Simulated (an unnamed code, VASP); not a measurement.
## Ga3Te2O in VASP and in the unnamed code

```
Ga Te O
1.0
     4.72847    0.00000    0.00000
     0.00000    5.70457    0.00000
     0.00000    0.00000    5.72702
Ga Te O
3 2 1
Cartesian
  3.5418 0.0000 2.8635
  1.1867 0.0000 2.8635
  0.0000 2.8523 0.0000
  0.0000 0.0000 0.0000
  0.0000 2.8523 2.8635
  2.3642 0.0000 0.0000
```

Alike in both runs: functional PBE; k mesh 8 × 8 × 8; occupations gaussian, width 0.1 eV; no spin polarisation.

The unnamed code relaxed the structure, and its values are those at the end. VASP's run is a single point on that final structure, the one shown.

|  | VASP | unnamed code |
| --- | --- | --- |
| version | VASP 6.6.1 | unnamed code |
| potentials or method | VASP PAW PBE potentials, release 64 (Ga_d, Te, O) | scalar-relativistic, plane waves, PAW |
| plane-wave cutoff (eV) | 520 | 420 |
| valence electrons in the cell | 57 | 77 |

```tsv
	VASP	unnamed code	unnamed code less VASP
gap on the k mesh at the Fermi level (eV)	none	none	-
pressure (GPa)	0.0	0.0	0.00
```

A gap of «none» marks a metal or a gap that the smearing closes. VASP's potentials hold 57 valence electrons a cell and the unnamed code's 77, so a difference there can come from the potentials and not from the codes.

Spin-orbit coupling is off throughout.

How long it took:

- unnamed code: 7.6 min of wall time on 1 thread of an Intel Xeon at 2.5 GHz (Skylake/Cascade Lake), started by `dft run input.yaml --threads 1 --pin off --max-ram 2560MiB --backend cpu --events-out ev --progress --plain --runs-dir out`.

Each run was timed once on a shared host, so it is rough. The unnamed code's time covers its whole relaxation, of 5 steps. The unnamed code was a development build. These times show the scale of the cost.
